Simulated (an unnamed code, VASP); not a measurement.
**Sb: VASP beside the unnamed code**

```xyz
2
Lattice="2.1506 1.2416 3.7440 -2.1506 1.2416 3.7440 0.0000 -2.4833 3.7440" Properties=species:S:1:pos:R:3 pbc="T T T"
Sb    0.2121    0.2121    2.6242
Sb    0.0000    0.0000    8.6078
```

Alike in both runs: task single point; functional PBE; k mesh 12 × 12 × 12; occupations gaussian, width 0.15 eV; no spin polarisation.

|  | VASP | unnamed code |
| --- | --- | --- |
| version | VASP 6.6.1 | unnamed code |
| potentials or method | VASP PAW PBE potentials, release 64 (Sb) | scalar-relativistic, plane waves, PAW |
| plane-wave cutoff (eV) | 520 | 420 |
| valence electrons in the cell | 10 | 30 |

The unnamed code gave:

| Property | Result |
| --- | --- |
| gap on the k mesh at the Fermi level (eV) | none |
| pressure (GPa) | 5.0 |
| traceless stress, the component that is largest in VASP (GPa) | -4.11 |
| rms of the force components (eV/Å) | 0.900 |

Which values does VASP return?

gap on the k mesh at the Fermi level (eV): none; pressure (GPa): 5.1; traceless stress, the component that is largest in VASP (GPa): -4.26; rms of the force components (eV/Å): 0.942.

Atom by atom the forces differ by 0.044 eV/Å (rms over components). A gap of «none» marks a metal or a gap that the smearing closes. With one functional, cell and mesh, what is left measures potentials, basis and numerics. VASP's potentials hold 10 valence electrons a cell and the unnamed code's 30, so a difference there can come from the potentials and not from the codes.

Neither program's run includes spin-orbit coupling.

How long it took:

- unnamed code: 41 s of wall time on 1 thread of an Arm Neoverse V2, started by `dft run input.yaml --threads 1 --pin off --max-ram 2560MiB --backend cpu --events-out ev --progress --plain --runs-dir out`.

Each time is that of a single run on a shared host, so it is rough. A run may also have computed things that aren't shown. The unnamed code was a development build.
